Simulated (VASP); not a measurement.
A run of VASP 6.6.1 is set up as follows.

INCAR

```
SYSTEM = VN
ALGO = Normal
EDIFF = 1E-6
ENCUT = 600
GGA = PE
GGA_COMPAT = .FALSE.
ISIF = 2
ISMEAR = 1
LASPH = .TRUE.
LCHARG = .TRUE.
LELF = .TRUE.
LREAL = .FALSE.
LVHAR = .TRUE.
LWAVE = .FALSE.
NBANDS = 16
NELM = 120
PREC = Accurate
SIGMA = 0.27211386245988
```

The input KPOINTS:

```
k-points
0
G
  6 6 6
  0 0 0
```

POSCAR

```
VN
1.0
    0.0000000000      2.1545415365      2.1545415365
    2.1545415365      0.0000000000      2.1545415365
    2.1545415365      2.1545415365      0.0000000000
V N
1 1
Direct
    0.0000000000      0.0000000000      0.0000000000
    0.5000000000      0.5000000000      0.5000000000
```

Potentials or basis: VASP PAW PBE potentials, release 64 (V_sv, N).

Command:

```sh
$ cat potpaw_PBE.64/V_sv/POTCAR potpaw_PBE.64/N/POTCAR > POTCAR
$ mpirun -np 1 vasp_std > vasp.out
```

Predict the band gap on the k mesh.

zero (band 9 reaches 10.50 eV, above the bottom of band 10 at 8.79 eV).

Estimate the pressure.

-31.2 GPa.

Caveat: the k points lie up to 0.42 Å⁻¹ apart; the run has no spin polarisation. With open d or f shells a metallic result of PBE can be an artefact of self-interaction; +U or a hybrid may open a gap.

Time and hardware: the PBE single point behind this (2 atoms in its input) needed 12 s of wall time on one MPI rank of Intel Xeon 8259CL. The host was shared with other jobs.
